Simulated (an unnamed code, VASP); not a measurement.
One calculation of AlGaN2, two programs

```
Al Ga N
1.0
    -3.14834    0.00000    0.00000
     0.00000    5.44467    0.00109
     1.57417   -2.72334   -5.09597
Al Ga N
2 2 4
Cartesian
  0.0000 1.8091 -0.0186
  -1.5742 0.9028 -2.5439
  -1.5742 4.5384 0.0129
  0.0000 3.6371 -2.5577
  -1.5742 -0.8715 -3.2101
  0.0000 1.7784 -3.1307
  -1.5742 0.9365 -0.6335
  0.0000 3.6007 -0.6128
```

Alike in both runs: functional PBEsol; k mesh 8 × 6 × 8; occupations gaussian, width 0.02 eV; no spin polarisation.

The unnamed code relaxed the structure, and its values are those at the end. VASP's run is a single point on that final structure, the one shown.

|  | VASP | unnamed code |
| --- | --- | --- |
| version | VASP 6.6.1 | unnamed code |
| potentials or method | VASP PAW PBE potentials, release 64 (Al, Ga_d, N) | scalar-relativistic, plane waves, PAW |
| plane-wave cutoff (eV) | 600 | 420 |
| valence electrons in the cell | 52 | 52 |

VASP gave:

```
gap on the k mesh at the Fermi level (eV) : 2.90
least direct gap on the mesh (eV)         : 2.90
pressure (GPa)                            : -0.3
rms of the force components (eV/Å)        : 0.005
```

Estimate the unnamed code's values.

gap on the k mesh at the Fermi level (eV): 2.89; least direct gap on the mesh (eV): 2.89; pressure (GPa): 0.0; rms of the force components (eV/Å): 0.000.

VASP's potentials were made for PBE, not for PBEsol, and the unnamed code warns of the same on its side. The functional is the same, so the differences come from potentials, cutoffs and numerics.

Run times:

|  | unnamed code | VASP |
| --- | --- | --- |
| wall time | 19 s | not given |
| run on | 8 threads | 1 core |
| processor | Arm Neoverse V2 | virtual AMD Turin |
| launch command | `dft run input.yaml --threads 8 --pin off --max-ram 22528MiB --backend cpu --events-out ev --progress --plain --runs-dir out` | `mpirun -np 1 vasp_std > vasp.out` |

Each time is that of a single run on a host shared with other jobs, which can slow it. The unnamed code's time covers its whole relaxation, of 5 steps. The unnamed code was a development build. These times show the scale of the cost.
